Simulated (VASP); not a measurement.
Set up this calculation in VASP 6.6.1, as the native input.

```
Task                   : relaxation of cell and atoms
Functional             : LDA
Potentials or basis    : VASP PAW LDA potentials, release 64 (Bi_d)
Cutoff                 : 500 eV
k mesh                 : 16 × 16 × 16
Occupations            : fermi-dirac, width 0.08 eV
Spin                   : no spin polarisation
Target pressure        : 200 GPa
Dipole correction      : no
Further INCAR settings : ALGO = Normal; EDIFF = 1e-07; IBRION = 2; EDIFFG = -0.005; NSW = 32; ISIF = 3
```

The structure of Bi lies in POSCAR:

```
Bi
1.0
    0.0000000000      1.9636842004      1.9636842004
    1.9636842004      0.0000000000      1.9636842004
    1.9636842004      1.9636842004      0.0000000000
Bi
1
Direct
    0.0000000000      0.0000000000      0.0000000000
```

This isn't the form of Bi at room conditions, which is rhombohedral.

These files were run (other wordings do the same):

INCAR

```
PREC     = Accurate       # precision mode
ENCUT    = 500            # plane-wave cutoff, eV
EDIFF    = 1E-7           # SCF threshold, eV
ISMEAR   = -1             # smearing method
SIGMA    = 0.08           # smearing width, eV
LREAL    = F              # projectors in reciprocal space
LASPH    = T              # aspherical terms in the spheres
NELM     = 120            # most SCF steps
ALGO     = Normal         # electronic algorithm
ISIF     = 3              # what is computed and relaxed
LWAVE    = F              # write WAVECAR
LCHARG   = F              # write CHGCAR
IBRION   = 2              # ionic algorithm
NSW      = 32             # ionic steps
EDIFFG   = -0.005         # ionic threshold
PSTRESS  = 2000.0       
GGA_COMPAT= F            
NELMIN   = 4
```

KPOINTS

```
regular mesh
0
Gamma
  16 16 16
```

Potentials or basis: VASP PAW LDA potentials, release 64 (Bi_d).

Run with:

```sh
$ cat potpaw_LDA.64/Bi_d/POTCAR > POTCAR
$ mpirun -np 1 vasp_std > vasp.out
```

Results of the run:

```json
{
  "Relaxed volume": "15.17 Å³/atom",
  "Relaxed cell": "a = 2.779 Å, b = 2.779 Å, c = 2.779 Å, α = 60.00°, β = 60.00°, γ = 60.00°",
  "Space group after relaxing (to 0.1 Å)": "Fm-3m (No. 225)",
  "Energy change on relaxing (the run minimises the enthalpy)": "-34.2 meV/atom",
  "Ionic steps": "3",
  "Pressure after relaxing": "200.0 GPa",
  "Band gap on the k mesh": "zero (an odd number of electrons rules out a gap without spin polarisation)"
}
```

Caveat: the cell is relaxed towards a set pressure, so the run minimises the enthalpy, not the energy; spin-orbit coupling is left out, which moves the levels of the heavy elements.

Run time: 38 s on 1 thread of Intel Xeon 8481C, with other jobs on the host, peak memory 0.14 GiB.
